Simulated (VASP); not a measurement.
# Ni (P6/mmm) in VASP: notebook

Ni is run at these levels: LDA; tasks: single point.

All numbers are computed with VASP 6.6.1; they aren't measurements. Logs are shortened: lines on timing, memory, paths and dates and some standing lists are left out, and cuts for length are marked.

### Step 1. The cell of the first run

The structure is hexagonal, space group P6/mmm (No. 191). Conventional cell: a = 3.888 Å, b = 3.888 Å, c = 2.336 Å, α = 90.00°, β = 90.00°, γ = 120.00°. Within 3.1 Å of Ni (site symmetry 6/mmm) lie 14 Ni at 2.34 to 2.53 Å. Within 3.0 Å of Ni (site symmetry -6m2) lie 11 Ni at 2.24 to 2.53 Å.

This isn't the form of Ni at room conditions, which is fcc.

### Step 2. Single point, LDA

The input, INCAR:

```
  PREC = Accurate
  ENCUT = 520
  EDIFF = 1E-6
  ISMEAR = -1
  SIGMA = 0.1
  LREAL = False
  LASPH = True
  NELM = 60
  ALGO = Normal
  ISIF = 2
  LWAVE = False
  LCHARG = True
  LELF = True
  LVHAR = True
  NBANDS = 22
```

The input, KPOINTS:

```
regular mesh
0
Gamma
  9 9 13
```

The input, POSCAR:

```
Ni
1.0
    3.8876013078      0.0000000000      0.0000000000
   -1.9438006539      3.3667614924      0.0000000000
    0.0000000000      0.0000000000      2.3362586391
Ni
3
Direct
    1.0000000000      0.0000000000      0.0000000000
    0.3333333333      0.6666666667      0.5000000000
    0.6666666667      0.3333333333      0.5000000000
```

Potentials or basis: VASP PAW LDA potentials, release 64 (Ni).

The run is started by

```console
cat potpaw_LDA.64/Ni/POTCAR > POTCAR
mpirun -np 1 vasp_std > vasp.out
```

OUTCAR:

```text
PREC = Accurate
   ENCUT = 520
   EDIFF = 1E-6
   ISMEAR = -1
   LREAL = False
   LASPH = True
   NELM = 60
   ISIF = 2

 ion  position               nearest neighbor table
   1  0.000  0.000  0.000-   2 2.53   3 2.53   2 2.53   3 2.53   3 2.53   3 2.53   2 2.53   2 2.53
                             3 2.53   3 2.53   2 2.53   2 2.53
   2  0.333  0.667  0.500-   3 2.24   3 2.24   3 2.24   1 2.53   1 2.53   1 2.53   1 2.53   1 2.53
                             1 2.53
   3  0.667  0.333  0.500-   2 2.24   2 2.24   2 2.24   1 2.53   1 2.53   1 2.53   1 2.53   1 2.53
                             1 2.53

  LATTYP: Found a hexagonal cell.
 ALAT       =     3.8876013078
 C/A-ratio  =     0.6009511918

  Lattice vectors:

 A1 = (   3.8876013078,   0.0000000000,   0.0000000000)
 A2 = (  -1.9438006539,   3.3667614924,   0.0000000000)
 A3 = (   0.0000000000,   0.0000000000,   2.3362586391)

Analysis of symmetry for initial positions (statically):
=====================================================================
 Subroutine PRICEL returns:
 Original cell was already a primitive cell.

 Routine SETGRP: Setting up the symmetry group for a
 hexagonal supercell.

 Subroutine GETGRP returns: Found 24 space group operations
 (whereof 24 operations were pure point group operations)
 out of a pool of 24 trial point group operations.

The static configuration has the point symmetry D_6h.

Analysis of symmetry for dynamics (positions and initial velocities):
=====================================================================
 Subroutine PRICEL returns:
 Original cell was already a primitive cell.

 Routine SETGRP: Setting up the symmetry group for a
 hexagonal supercell.

 Subroutine GETGRP returns: Found 24 space group operations
 (whereof 24 operations were pure point group operations)
 out of a pool of 24 trial point group operations.

The dynamic configuration has the point symmetry D_6h.

 Subroutine INISYM returns: Found 24 space group operations
 (whereof 24 operations are pure point group operations),
 and found     1 'primitive' translations

----------------------------------------------------------------------------------------

                                     Primitive cell

  volume of cell :      30.5784

  direct lattice vectors                    reciprocal lattice vectors
     3.887601308  0.000000000  0.000000000     0.257228023  0.148510669  0.000000000
    -1.943800654  3.366761492  0.000000000     0.000000000  0.297021337  0.000000000
     0.000000000  0.000000000  2.336258639     0.000000000  0.000000000  0.428034800

  length of vectors
     3.887601308  3.887601308  2.336258639     0.297021337  0.297021337  0.428034800

  position of ions in fractional coordinates (direct lattice)
     0.000000000  0.000000000  0.000000000
     0.333333333  0.666666667  0.500000000
     0.666666667  0.333333333  0.500000000

  ion indices of the primitive-cell ions
   primitive index   ion index
                 1           1
                 2           2
                 3           3

----------------------------------------------------------------------------------------

 KPOINTS: regular mesh

Automatic generation of k-mesh.
 Grid dimensions read from file:
 generate k-points for:    9    9   13

 Generating k-lattice:

  Cartesian coordinates                     Fractional coordinates (reciprocal lattice)
     0.028580891  0.016501185  0.000000000     0.111111111  0.000000000  0.000000000
     0.000000000  0.033002371  0.000000000     0.000000000  0.111111111  0.000000000
     0.000000000  0.000000000  0.032925754     0.000000000  0.000000000  0.076923077

  Length of vectors
     0.033002371  0.033002371  0.032925754

  Shift w.r.t. Gamma in fractional coordinates (k-lattice)
     0.000000000  0.000000000  0.000000000

 Subroutine IBZKPT returns following result:
 ===========================================

 Found     84 irreducible k-points:

 Following reciprocal coordinates:
            Coordinates               Weight
  0.000000  0.000000  0.000000      1.000000
  0.111111 -0.000000  0.000000      6.000000
  0.222222 -0.000000  0.000000      6.000000
  0.333333  0.000000  0.000000      6.000000
  0.444444 -0.000000  0.000000      6.000000
  0.111111  0.111111  0.000000      6.000000
[... 16 lines left out ...]
  0.333333  0.222222  0.076923     24.000000
  0.333333  0.333333  0.076923      4.000000
 [... further k-points ...]
   k-points           NKPTS =     84   k-points in BZ     NKDIM =     84   number of bands    NBANDS=     22
   number of dos      NEDOS =    301   number of ions     NIONS =      3
   total plane-waves  NPLWV =  16200
   dimension x,y,z NGX =    30 NGY =   30 NGZ =   18
   dimension x,y,z NGXF=    60 NGYF=   60 NGZF=   36
   ions per type =               3
   NGX,Y,Z   is equivalent  to a cutoff of  12.83, 12.83, 12.81 a.u.
   NGXF,Y,Z  is equivalent  to a cutoff of  25.66, 25.66, 25.62 a.u.
 SYSTEM =  unknown system
   PREC   = accura    normal or accurate (medium, high low for compatibility)
   ISTART =      0    job   : 0-new  1-cont  2-samecut
   ICHARG =      2    charge: 1-file 2-atom 10-const
   ISPIN  =      1    spin polarized calculation?
   LNONCOLLINEAR =      F non collinear calculations
   LSORBIT =      F    spin-orbit coupling
   LASPH  =      T    aspherical Exc in radial PAW
   ENCUT  =  520.0 eV  38.22 Ry    6.18 a.u.   7.23  7.23  4.34*2*pi/ulx,y,z
   NELM   =     60;   NELMIN=  2; NELMDL= -5     # of ELM steps
   EDIFF  = 0.1E-05   stopping-criterion for ELM
   LREAL  =      F    real-space projection
   EDIFFG = 0.1E-04   stopping-criterion for IOM
   NSW    =      0    number of steps for IOM
   IBRION =     -1    ionic relax: 0-MD 1-quasi-New 2-CG
   NFREE  =      0    steps in history (QN), initial steepest desc. (CG)
   ISIF   =      2    stress and relaxation
   ISYM   =      2    0-nonsym 1-usesym 2-fastsym
   POTIM  = 0.5000    time-step for ionic-motion
   TEBEG  =    0.0;   TEEND  =   0.0 temperature during run
   PSTRESS=    0.0 pullay stress
   NELECT =      30.0000    total number of electrons
   NUPDOWN=      -1.0000    fix difference up-down
   EMIN   =  10.00;   EMAX   =-10.00  energy-range for DOS
   EFERMI =   0.00;   METHOD = LEGACY
   ISMEAR =    -1;   SIGMA  =   0.10  broadening in eV -4-tet -1-fermi 0-gaus
   EFERMI_NEDOS =   21; number of points for ismear=-14 and -15
   IALGO  =     38    algorithm
   IMIX   =      4    mixing-type and parameters
     AMIX     =   0.40;   BMIX     =  1.00
     AMIX_MAG =   1.60;   BMIX_MAG =  1.00
  volume/ion in A,a.u.               =      10.19        68.78
  Fermi-wavevector in a.u.,A,eV,Ry     =   1.626710  3.074037 36.003558  2.646187
  Thomas-Fermi vector in A             =   2.719625
   LORBIT       =      0    0 simple, 1 ext, 2 COOP (PROOUT), +10 PAW based schemes
   GGA     = CA    functional components
   LHFCALC =     F    Hartree Fock is set to
   AEXX    =    0.0000 exact exchange contribution
   IVDW    =     0    specifies the selected vdW correction
   LEPSILON=     F    determine dielectric tensor
   LRPA    =     F    only Hartree local field effects (RPA)
 non-spin polarized calculation
  energy-cutoff  :      520.00
  volume of cell :       30.58
 maximum number of plane-waves:       855
 NGX is ok and might be reduce to    30
   NGX = 15   NGY = 15   NGZ =  9

 number of electron      30.0000023 magnetization

 Free energy of the ion-electron system (eV)
  ---------------------------------------------------
  ext. energy  EPLUGINS =         0.00000000
  ---------------------------------------------------
  free energy    TOTEN  =       -19.40141937 eV

  energy without entropy =      -19.15613321  energy(sigma->0) =      -19.27877629

 E-fermi :   9.8849     XC(G=0): -13.9931

 val. band max:        9.8824411833   @ k =   0.3333   0.3333   0.3846
 cond. band min:       9.8853241077   @ k =   0.3333   0.1111   0.2308
 fundamental gap:      0.0028829244
 Fermi energy:         9.8848924265

 k-point     1 :       0.0000    0.0000    0.0000
  band No.  band energies     occupation
      1       0.5802      2.00000
      2       5.6165      2.00000
      3       6.8829      2.00000
      4       6.8829      2.00000
      5       6.8964      2.00000
      6       6.8964      2.00000
[... 14 lines left out ...]
     21      19.0255      0.00000
     22      19.1366      0.00000

 k-point     2 :       0.1111   -0.0000    0.0000
  band No.  band energies     occupation
      1       0.7572      2.00000
      2       5.6268      2.00000
      3       6.4479      2.00000
      4       6.6797      2.00000
      5       6.8110      2.00000
      6       7.2089      2.00000
[... 14 lines left out ...]
     21      19.8134      0.00000
     22      20.4920      0.00000

 k-point     3 :       0.2222   -0.0000    0.0000
  band No.  band energies     occupation
      1       1.2772      2.00000
      2       5.5346      2.00000
      3       6.0248      2.00000
      4       6.4826      2.00000
      5       6.6219      2.00000
      6       7.2192      2.00000
[... 14 lines left out ...]
     21      21.3390      0.00000
     22      23.3578      0.00000

 k-point     4 :       0.3333    0.0000    0.0000
  band No.  band energies     occupation
      1       2.1039      2.00000
      2       5.1743      2.00000
      3       5.4763      2.00000
      4       6.4146      2.00000
      5       6.6815      2.00000
      6       7.0837      2.00000
[... 14 lines left out ...]
     21      23.3908      0.00000
     22      26.4844      0.00000

 k-point     5 :       0.4444   -0.0000    0.0000
  band No.  band energies     occupation
      1       3.1615      2.00000
      2       4.3100      2.00000
      3       5.1058      2.00000
      4       6.6176      2.00000
      5       6.7830      2.00000
      6       6.8670      2.00000
[... 417 lines left out ...]
 k-point    22 :       0.2222    0.2222    0.0769
  band No.  band energies     occupation
      1       2.7145      2.00000
      2       5.0733      2.00000
      3       5.3641      2.00000
      4       6.5217      2.00000
      5       6.9421      2.00000
      6       7.2709      2.00000
[... 14 lines left out ...]
     21      27.1070      0.00000
     22      27.2909      0.00000

 k-point    23 :       0.3333    0.2222    0.0769
  band No.  band energies     occupation
      1       3.6512      2.00000
      2       4.5521      2.00000
      3       5.0009      2.00000
      4       6.7499      2.00000
      5       6.8989      2.00000
      6       7.1216      2.00000
[... 14 lines left out ...]
     21      24.8354      0.00000
     22      29.1605      0.00000

 k-point    24 :       0.3333    0.3333    0.0769
  band No.  band energies     occupation
      1       4.2375      2.00000
      2       4.5378      2.00000
      3       4.5378      2.00000
      4       6.8750      2.00000
      5       6.8750      2.00000
      6       7.1495      2.00000
[... 14 lines left out ...]
     21      22.1238      0.00000
     22      30.6548      0.00000

 [... further k-points ...]
[... 5 lines left out ...]
  --------------------------------------------------------------------------------------
  -------------------------------------------------------------------------------------
  Total       -0.0175277     -0.0175277     -0.0404273      0.0000000     -0.0000000      0.0000000
  in kB       -0.9183754     -0.9183754     -2.1182178      0.0000000     -0.0000000      0.0000000
  external PRESSURE =      -1.3183229 kB  Pullay stress =       0.0000000 kB

 VOLUME and BASIS-vectors are now :
 -----------------------------------------------------------------------------
  energy-cutoff  :      520.00
  volume of cell :       30.58
      direct lattice vectors                 reciprocal lattice vectors
     3.887601308  0.000000000  0.000000000     0.257228023  0.148510669  0.000000000
    -1.943800654  3.366761492  0.000000000     0.000000000  0.297021337  0.000000000
     0.000000000  0.000000000  2.336258639     0.000000000  0.000000000  0.428034800

 POSITION                                       TOTAL-FORCE (eV/Angst)
 -----------------------------------------------------------------------------------
      0.00000      0.00000      0.00000         0.000000      0.000000      0.000000
     -0.00000      2.24451      1.16813        -0.000000     -0.000000     -0.000000
      1.94380      1.12225      1.16813         0.000000      0.000000      0.000000
 -----------------------------------------------------------------------------------
    total drift:                               -0.000000      0.000000      0.000000

  FREE ENERGIE OF THE ION-ELECTRON SYSTEM (eV)
  ---------------------------------------------------
  free  energy   TOTEN  =       -19.4014193732 eV

  energy  without entropy=      -19.1561332059  energy(sigma->0) =      -19.27877629
```

Wall time 93 s (1 thread of Intel Xeon 8259CL, shared host); peak memory 0.16 GiB.

What came out:

| Property | Result |
| --- | --- |
| Free energy | -19.4014 eV |
| Pressure | -0.1 GPa |
| Band gap on the k mesh | zero (bands 15 and 16 overlap by 0.60 eV) |

Stress tensor (GPa, compression positive):
```
-0.09  0.00  0.00
 0.00 -0.09  0.00
 0.00  0.00 -0.21
```

Levels at points of the mesh, in eV from the Fermi level:
```tsv
k point	band 12	band 13	band 14	band 15	band 16	band 17	band 18	band 19
(0.00, 0.00, 0.00)	-1.14	-1.09	-1.09	0.10	0.10	6.66	6.66	6.68
```

Caveat: the run has no spin polarisation.

### Step 3. Single point, LDA (8.97 Å³/atom)

This run uses another cell than the first one, of 8.97 Å³/atom.

The input, INCAR:

```
SYSTEM = Ni
PREC = Accurate
ENCUT = 520
EDIFF = 1E-7
ISMEAR = -1
SIGMA = 0.1
LREAL = .False.
LASPH = .True.
NELM = 100
ALGO = Normal
ISIF = 2
LWAVE = .False.
LCHARG = .False.
GGA = CA
NBANDS = 22
```

The input, KPOINTS:

```
regular mesh
0
Gamma
  11 11 15
  0 0 0
```

The input, POSCAR:

```
Ni
1.0
    3.7254260205      0.0000000000      0.0000000000
   -1.8627130103      3.2263135737      0.0000000000
    0.0000000000      0.0000000000      2.2387992069
Ni
3
Direct
    1.0000000000      0.0000000000      0.0000000000
    0.3333333333      0.6666666667      0.5000000000
    0.6666666667      0.3333333333      0.5000000000
```

Potentials or basis: VASP PAW LDA potentials, release 64 (Ni).

The run is started by

```console
cat potpaw_LDA.64/Ni/POTCAR > POTCAR
mpirun -np 1 vasp_std > vasp.out
```

OUTCAR:

```text
SYSTEM = Ni
   PREC = Accurate
   ENCUT = 520
   EDIFF = 1E-7
   ISMEAR = -1
   LREAL = .False.
   LASPH = .True.
   NELM = 100
   ISIF = 2
   GGA = CA

 ion  position               nearest neighbor table
   1  0.000  0.000  0.000-   2 2.42   3 2.42   2 2.42   3 2.42   3 2.42   3 2.42   2 2.42   2 2.42
                             3 2.42   3 2.42   2 2.42   2 2.42
   2  0.333  0.667  0.500-   3 2.15   3 2.15   3 2.15   1 2.42   1 2.42   1 2.42   1 2.42   1 2.42
                             1 2.42
   3  0.667  0.333  0.500-   2 2.15   2 2.15   2 2.15   1 2.42   1 2.42   1 2.42   1 2.42   1 2.42
                             1 2.42

  LATTYP: Found a hexagonal cell.
[... 798 lines left out ...]
  --------------------------------------------------------------------------------------
  -------------------------------------------------------------------------------------
  Total        7.1741960      7.1741960      6.8695766     -0.0000000     -0.0000000      0.0000000
  in kB      427.1556505    427.1556505    409.0184389     -0.0000000     -0.0000000      0.0000000
  external PRESSURE =     421.1099133 kB  Pullay stress =       0.0000000 kB

 VOLUME and BASIS-vectors are now :
 -----------------------------------------------------------------------------
  energy-cutoff  :      520.00
  volume of cell :       26.91
      direct lattice vectors                 reciprocal lattice vectors
     3.725426021  0.000000000  0.000000000     0.268425677  0.154975637  0.000000000
    -1.862713010  3.226313574  0.000000000     0.000000000  0.309951273  0.000000000
     0.000000000  0.000000000  2.238799207     0.000000000  0.000000000  0.446668016

 POSITION                                       TOTAL-FORCE (eV/Angst)
 -----------------------------------------------------------------------------------
      0.00000      0.00000      0.00000         0.000000      0.000000      0.000000
     -0.00000      2.15088      1.11940        -0.000000      0.000000      0.000000
      1.86271      1.07544      1.11940         0.000000     -0.000000      0.000000
 -----------------------------------------------------------------------------------
    total drift:                               -0.000000      0.000000     -0.000000

  FREE ENERGIE OF THE ION-ELECTRON SYSTEM (eV)
  ---------------------------------------------------
  free  energy   TOTEN  =       -18.9793197389 eV

  energy  without entropy=      -18.7656787988  energy(sigma->0) =      -18.87249927
```

OSZICAR:

```text
N       E                     dE             d eps       ncg     rms          rms(c)
DAV:   1     0.163410754389E+03    0.16341E+03   -0.13713E+04  6104   0.206E+03
DAV:   2    -0.147364094795E+02   -0.17815E+03   -0.16818E+03  5650   0.323E+02
DAV:   3    -0.219951543990E+02   -0.72587E+01   -0.70317E+01  6100   0.914E+01
DAV:   4    -0.220992074045E+02   -0.10405E+00   -0.10400E+00  7254   0.986E+00
DAV:   5    -0.221019149052E+02   -0.27075E-02   -0.27074E-02  6598   0.143E+00    0.218E+01
DAV:   6    -0.197139817883E+02    0.23879E+01   -0.17214E+01  6346   0.768E+01    0.103E+01
DAV:   7    -0.217987413869E+02   -0.20848E+01   -0.19708E+01  6616   0.996E+01    0.216E+01
DAV:   8    -0.190454877854E+02    0.27533E+01   -0.77998E+00  6722   0.589E+01    0.399E+00
DAV:   9    -0.189862814221E+02    0.59206E-01   -0.23894E-01  6416   0.589E+00    0.128E+00
DAV:  10    -0.189792325575E+02    0.70489E-02   -0.13354E-02  7746   0.156E+00    0.153E-01
DAV:  11    -0.189792822426E+02   -0.49685E-04   -0.10676E-03  6890   0.527E-01    0.861E-02
DAV:  12    -0.189793246369E+02   -0.42394E-04   -0.15807E-04  7320   0.257E-01    0.331E-02
DAV:  13    -0.189793197366E+02    0.49003E-05   -0.24616E-05  7044   0.106E-01    0.329E-03
DAV:  14    -0.189793197599E+02   -0.23334E-07   -0.19090E-06  6598   0.150E-02    0.260E-03
DAV:  15    -0.189793197389E+02    0.21037E-07   -0.79404E-08  3382   0.520E-03
   1 F= -.18979320E+02 E0= -.18872499E+02  d E =-.213641E+00
```

stdout:

```text
POSCAR found type information on POSCAR Ni
 POSCAR found :  1 types and       3 ions
 scaLAPACK will be used
 LDA part: xc-table for (Slater(with rela. corr.)+CA(PZ))
 , standard interpolation
 POSCAR, INCAR and KPOINTS ok, starting setup
 FFT: planning ... GRIDC
 FFT: planning ... GRID_SOFT
 FFT: planning ... GRID
 WAVECAR not read
 entering main loop
```

It took 1.9 min on 1 thread of Intel Xeon 8259CL, shared host; peak memory 0.17 GiB.

Results:

```
Free energy            : -18.9793 eV
Pressure               : 42.1 GPa
Band gap on the k mesh : zero (bands 15 and 16 overlap by 0.75 eV)
```

Caveat: the cell stands under pressure; the run has no spin polarisation. Spin polarisation is off, so any magnetic state and its effect on volume and gap are missing.
